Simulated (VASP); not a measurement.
MoSeS, 3 atoms in the cell. The cell holds a slab with vacuum, 3 atoms: a = 3.185 Å, b = 3.185 Å, c = 25.163 Å, α = 90.00°, β = 90.00°, γ = 120.00°. 

* Program: VASP 6.6.1
* Task: single point
* Functional: PBEsol
* Dispersion: D4
* Potentials or basis: VASP PAW PBE potentials, release 64 (S, Mo_sv, Se)
* Cutoff: 400 eV
* k mesh: 12 × 12 × 1
* Occupations: gaussian, width 0.04 eV
* Spin: no spin polarisation
* Dipole correction: yes
* Further INCAR settings: ALGO = Normal; EDIFF = 1e-06; NBANDS = 20; NELMDL = -8

Potentials or basis: VASP PAW PBE potentials, release 64 (S, Mo_sv, Se).

Run with:

```console
$ cat potpaw_PBE.64/S/POTCAR potpaw_PBE.64/Mo_sv/POTCAR potpaw_PBE.64/Se/POTCAR > POTCAR
$ mpirun -np 1 vasp_std > vasp.out
```

Hardware: 1 thread of Intel Xeon 8259CL, with other jobs on the host.

**Question.** Estimate the wall time of this run.

**Answer.** Run time: 4.1 min on 1 thread of Intel Xeon 8259CL (shared host), peak memory 0.3 GiB. Counts: scf iterations 26, k points 19.
